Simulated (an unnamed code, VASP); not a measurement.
**CdSe: VASP beside the unnamed code**

```
Cd Se
1.0
     4.30214    0.00000    0.00000
    -2.15107    3.72576    0.00000
     0.00000    0.00000    7.02146
Cd Se
2 2
Direct
  0.33333 0.66667 0.97217
  0.66667 0.33333 0.47217
  0.33333 0.66667 0.40383
  0.66667 0.33333 0.90383
```

Change from the starting cell: polar distortion scaled by 0.55.

Alike in both runs: task single point; functional LDA; k mesh 9 × 9 × 6; no spin polarisation.

|  | VASP | unnamed code |
| --- | --- | --- |
| version | VASP 6.6.1 | unnamed code |
| potentials or method | VASP PAW LDA potentials, release 64 (Cd, Se), cutoff 520 eV | scalar-relativistic, plane waves, PAW |
| occupations | gaussian, width 0.01 eV | fixed |
| valence electrons in the cell | 36 | 72 |

|  | VASP | unnamed code | unnamed code less VASP |
| --- | --- | --- | --- |
| gap on the k mesh at the Fermi level (eV) | 0.67 | 0.64 | -0.028 |
| least direct gap on the mesh (eV) | 0.68 | 0.64 | -0.030 |
| pressure (GPa) | 0.4 | -0.1 | -0.49 |
| traceless stress, the component that is largest in VASP (GPa) | -4.23 | -3.89 | +0.336 |
| rms of the force components (eV/Å) | 0.423 | 0.407 | -0.0166 |

LDA's correlation is that of Perdew and Zunger in VASP and of Perdew and Wang (1992) in the unnamed code. Atom by atom the forces differ by 0.017 eV/Å (rms over components). VASP's potentials hold 36 valence electrons a cell and the unnamed code's 72, so a difference there can come from the potentials and not from the codes.

How long it took:

- unnamed code: 9.4 s of wall time on 4 threads of an Intel Xeon 6975P-C (Granite Rapids), started by `dft run input.yaml --threads 4 --pin off --max-ram 10240MiB --backend cpu --events-out ev --progress --plain --runs-dir out`.

Each run was timed once on a host shared with other jobs, which can slow it. A run may also have computed things that aren't shown. The unnamed code was a development build.
